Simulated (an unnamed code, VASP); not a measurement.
**KF in VASP and in the unnamed code**

```xyz
2
Lattice="0.0000 2.7093 2.7093 2.7093 0.0000 2.7093 2.7093 2.7093 0.0000" Properties=species:S:1:pos:R:3 pbc="T T T"
K     0.0000    0.0000    0.0000
F     2.7093    2.7093    2.7093
```

Alike in both runs: functional PBE; k mesh 8 × 8 × 8; occupations gaussian, width 0.02 eV; no spin polarisation.

The unnamed code relaxed the structure, and its values are those at the end. VASP's run is a single point on that final structure, the one shown.

|  | VASP | unnamed code |
| --- | --- | --- |
| version | VASP 6.6.1 | unnamed code |
| potentials or method | VASP PAW PBE potentials, release 64 (K_sv, F) | scalar-relativistic, plane waves, PAW |
| plane-wave cutoff (eV) | 600 | 420 |
| valence electrons in the cell | 16 | 16 |

VASP gave:

* gap on the k mesh at the Fermi level (eV): 5.95
* least direct gap on the mesh (eV): 5.95
* pressure (GPa): 0.0

Estimate the unnamed code's values.

gap on the k mesh at the Fermi level (eV): 5.97; least direct gap on the mesh (eV): 5.97; pressure (GPa): 0.0.

Cost of the runs:

- unnamed code: 1.1 s of wall time on 1 thread of an Intel Xeon 6975P-C (Granite Rapids), started by `dft run input.yaml --threads 1 --pin off --max-ram 2560MiB --backend cpu --events-out ev --progress --plain --runs-dir out`.

Each time is that of a single run on a shared host, so it is rough. The unnamed code's time covers its whole relaxation, of 2 steps. The unnamed code was a development build. These times show the scale of the cost.
